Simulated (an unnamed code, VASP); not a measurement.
One calculation of EuS3, two programs

Contents of INCAR:

```
SYSTEM = EuS3
PREC = Accurate ; ENCUT = 520
EDIFF = 1E-6 ; ISMEAR = -1
SIGMA = 0.05 ; LREAL = .False.
LASPH = .True. ; NELM = 150
ALGO = Normal ; ISIF = 2
LWAVE = .False. ; LCHARG = .True.
ISPIN = 2 ; MAGMOM = 7 0 0 0
LORBIT = 11 ; LMAXMIX = 6
GGA = PE ; LVHAR = .True.
NBANDS = 30 ; KPAR = 4
```

Contents of KPOINTS:

```
regular mesh
0
Gamma
  10 10 10
  0 0 0
```

POSCAR

```
EuS3
1.0
   -1.9582310000      1.9582310000      5.0660360000
    1.9582310000     -1.9582310000      5.0660360000
    1.9582310000      1.9582310000     -5.0660360000
Eu S
1 3
Direct
   -0.0035280000     -0.0033370000     -0.0030250000
    0.5120800000      0.5031000000      0.0112490000
    0.2372040000      0.7446910000      0.4822170000
    0.7310190000      0.2439790000      0.4845080000
```

input.yaml

```yaml
crystal:
  lattice:
    - [-1.958231, 1.958231, 5.066036]
    - [1.958231, -1.958231, 5.066036]
    - [1.958231, 1.958231, -5.066036]
  atoms:
    - { symbol: Eu, position: [-0.003528, -0.003337, -0.003025], spin: 7.0 }
    - { symbol: S, position: [0.51208, 0.5031, 0.011249] }
    - { symbol: S, position: [0.237204, 0.744691, 0.482217] }
    - { symbol: S, position: [0.731019, 0.243979, 0.484508] }
hamiltonian:
  xc: pbe
  pseudopotentials: { kind: paw }
magnetization:
  spin_polarized: true
kpoints:
  mp_grid: { grid: [10, 10, 10] }
scf:
  occupations: { method: fermi_dirac, width: 0.05 }
output:
  forces: true
  stress: true
  eigenvalues: true
  write_density: true
  write_potential: true
  elf: true
  volumetric_format: npy
```

Change from the starting cell: atoms moved at random, drawn with an rms of 0.05 Å.

Alike in both runs: task single point; functional PBE; k mesh 10 × 10 × 10; occupations fermi-dirac, width 0.05 eV; collinear spin.

|  | VASP | unnamed code |
| --- | --- | --- |
| version | VASP 6.6.1 | unnamed code |
| potentials or method | VASP PAW PBE potentials, release 64 (Eu, S) | unnamed-code PAW |
| plane-wave cutoff (eV) | 520 | 420 |
| valence electrons in the cell | 35 | 35 |

```csv
,VASP,unnamed code,unnamed code less VASP
gap on the k mesh at the Fermi level (eV),none,none,-
pressure (GPa),0.7,0.8,+0.05
"traceless stress, the component that is largest in VASP (GPa)",0.52,0.50,-0.026
rms of the force components (eV/Å),0.149,0.148,-0.0003
net moment per atom (μB),1.52,1.53,+0.001
size of the moment on the site where the two differ most (μB),6.29,6.38,+0.094
```

Site moments also hang on the region over which each program counts them. Atom by atom the forces differ by 0.000 eV/Å (rms over components). A gap of «none» marks a metal or a gap that the smearing closes. With one functional, cell and mesh, what is left measures potentials, basis and numerics.

Spin-orbit coupling is off throughout.

How long it took:

- unnamed code: 6.5 min of wall time on 2 threads of an Intel Xeon at 2.5 GHz (Skylake/Cascade Lake), started by `dft run input.yaml --threads 2 --pin off --max-ram 5120MiB --backend cpu --events-out ev --progress --plain --runs-dir out`.

Each time is that of a single run on a shared host, so it is rough. A run may also have computed things that aren't shown. The unnamed code was a development build.
